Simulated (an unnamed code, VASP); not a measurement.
La4ZrO in VASP and in the unnamed code

```
CELL_PARAMETERS angstrom
0.00000 4.48827 4.48827
4.48827 0.00000 4.48827
4.48827 4.48827 0.00000
ATOMIC_POSITIONS crystal
La 0.62553 0.12342 0.62553
La 0.12342 0.62553 0.62553
La 0.62553 0.62553 0.62553
La 0.62553 0.62553 0.12342
Zr 0.00000 0.00000 0.00000
O 0.25000 0.25000 0.25000
```

Change from the starting cell: species swapped into the HfZrFe4 type (F-43m, No. 216).

Alike in both runs: functional PBE; k mesh 4 × 4 × 4; occupations gaussian, width 0.1 eV; no spin polarisation.

The unnamed code relaxed the structure, and its values are those at the end. VASP's run is a single point on that final structure, the one shown.

|  | VASP | unnamed code |
| --- | --- | --- |
| version | VASP 6.6.1 | unnamed code |
| potentials or method | VASP PAW PBE potentials, release 64 (La, Zr_sv, O) | scalar-relativistic, plane waves, PAW |
| plane-wave cutoff (eV) | 520 | 420 |
| valence electrons in the cell | 62 | 62 |

VASP gave:

- gap on the k mesh at the Fermi level (eV): none
- pressure (GPa): 0.0
- rms of the force components (eV/Å): 0.003

Question: Which values does the unnamed code return?

Answer: gap on the k mesh at the Fermi level (eV): none; pressure (GPa): 0.0; rms of the force components (eV/Å): 0.009.

A gap of «none» marks a metal or a gap that the smearing closes.

Spin-orbit coupling is off throughout.

Run times:

|  | VASP | unnamed code |
| --- | --- | --- |
| wall time | not given | 54 s |
| run on | 1 core | 1 thread |
| processor | Intel Xeon Platinum 8488C (Sapphire Rapids) | Intel Xeon at 2.5 GHz (Skylake/Cascade Lake) |
| launch command | `mpirun -np 1 vasp_std > vasp.out` | `dft run input.yaml --threads 1 --pin off --max-ram 2560MiB --backend cpu --events-out ev --progress --plain --runs-dir out` |

Each time is that of a single run on a shared host, so it is rough. The unnamed code's time covers its whole relaxation, of 4 steps. The unnamed code was a development build. These times show the scale of the cost.
